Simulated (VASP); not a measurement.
## GaSb: single point with LDA

GaSb:

```
Ga Sb
1.0
     0.00000    3.02446    3.02446
     3.02446    0.00000    3.02446
     3.02446    3.02446    0.00000
Ga Sb
1 1
Cartesian
  0.0000 0.0000 0.0000
  1.5122 1.5122 1.5122
```

```
Program                : VASP 6.6.1
Task                   : single point
Functional             : LDA
Potentials or basis    : VASP PAW LDA potentials, release 64 (Ga_d, Sb)
Cutoff                 : 500 eV
k mesh                 : 12 × 12 × 12
Occupations            : gaussian, width 0.1 eV
Spin                   : no spin polarisation
Dipole correction      : no
Further INCAR settings : ALGO = Normal; EDIFF = 1e-06; NBANDS = 16
```

The pressure is 0.2 GPa and the band gap on the k mesh is 0.12 eV.

Levels at points of the mesh, in eV from the valence-band top:
```
           k point  band 6  band 7  band 8  band 9  band 10  band 11  band 12  band 13
(0.00, 0.00, 0.00)  -11.76    0.00    0.00    0.00     0.12     2.74     2.74     2.74
(0.50, 0.00, 0.00)  -10.05   -6.58   -1.21   -1.21     0.37     3.71     3.71     6.29
(0.50, 0.50, 0.00)   -9.17   -7.01   -2.70   -2.70     0.80     1.10     8.80     8.80
```

Run time: 29 s on 1 thread of Intel Xeon 8481C (shared host), peak memory 0.2 GiB.

Caveat: semilocal functionals underestimate gaps, and a narrow one can read as zero; spin-orbit coupling is left out, which moves the levels of the heavy elements. A k mesh can miss the band edges.
